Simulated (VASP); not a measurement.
A run of VASP 6.6.1 is set up as follows.

File INCAR:

```
SYSTEM = Yb
PREC = Accurate
ENCUT = 520
EDIFF = 1E-6
ISMEAR = -1
SIGMA = 0.05
LREAL = .FALSE.
LASPH = .TRUE.
NELM = 80
ALGO = Normal
ISIF = 2
LWAVE = .FALSE.
LCHARG = .TRUE.
GGA = PE
LELF = .TRUE.
LVHAR = .TRUE.
NBANDS = 18
```

The input KPOINTS:

```
Automatic mesh
0
G
  15 15 15
  0 0 0
```

File POSCAR:

```
Yb
1.0
   -2.0245849070      2.0245849070      2.0245849070
    2.0245849070     -2.0245849070      2.0245849070
    2.0245849070      2.0245849070     -2.0245849070
Yb
1
Direct
    0.0000000000      0.0000000000      0.0000000000
```

Potentials or basis: VASP PAW PBE potentials, release 64 (Yb).

Command:

```sh
$ cat potpaw_PBE.64/Yb/POTCAR > POTCAR
$ mpirun -np 1 vasp_std > vasp.out
```

Question: Predict the band gap on the k mesh.

Answer: Zero (bands 12 and 13 overlap by 0.68 eV).

Question: Predict the pressure.

Answer: 0.5 GPa.

Caveat: spin-orbit coupling is left out, which moves the levels of the heavy elements. Spin polarisation is off, so any magnetic state and its effect on volume and gap are missing.

The PBE single point behind this needed 2.5 min on one MPI rank of Intel Xeon Platinum 8488C (Sapphire Rapids). The host was shared with other jobs.
